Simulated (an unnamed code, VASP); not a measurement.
BN: VASP beside the unnamed code

```
B N
1.0
     2.54909    0.00000    0.00000
    -1.27454    2.20757    0.00000
     0.00000    0.00000    6.18944
B N
2 2
Direct
  0.33333 0.66667 0.25000
  0.66667 0.33333 0.75000
  0.33333 0.66667 0.75000
  0.66667 0.33333 0.25000
```

Alike in both runs: task single point; functional LDA; k mesh 12 × 12 × 4; occupations gaussian, width 0.05 eV; no spin polarisation.

|  | VASP | unnamed code |
| --- | --- | --- |
| version | VASP 6.6.1 | unnamed code |
| potentials or method | VASP PAW LDA potentials, release 64 (B, N), cutoff 520 eV | scalar-relativistic, plane waves, PAW |
| valence electrons in the cell | 16 | 16 |

|  | VASP | unnamed code | unnamed code less VASP |
| --- | --- | --- | --- |
| gap on the k mesh at the Fermi level (eV) | 3.85 | 3.86 | +0.011 |
| least direct gap on the mesh (eV) | 4.14 | 4.15 | +0.010 |
| pressure (GPa) | -16.0 | -16.6 | -0.57 |
| traceless stress, the component that is largest in VASP (GPa) | 17.37 | 18.11 | +0.743 |

LDA's correlation is that of Perdew and Zunger in VASP and of Perdew and Wang (1992) in the unnamed code.

Cost of the runs:

|  | VASP | unnamed code |
| --- | --- | --- |
| wall time | not given | 1.2 s |
| run on | 1 core | 1 thread |
| processor | Intel Xeon Platinum 8488C (Sapphire Rapids) | Intel Xeon 6975P-C (Granite Rapids) |
| launch command | `mpirun -np 1 vasp_std > vasp.out` | `dft run input.yaml --threads 1 --pin off --max-ram 2048MiB --backend cpu --events-out ev --progress --plain --runs-dir out` |

Each time is that of a single run on a host shared with other jobs, which can slow it. A time includes anything else that the run computed. The unnamed code was a development build. These times show the scale of the cost.
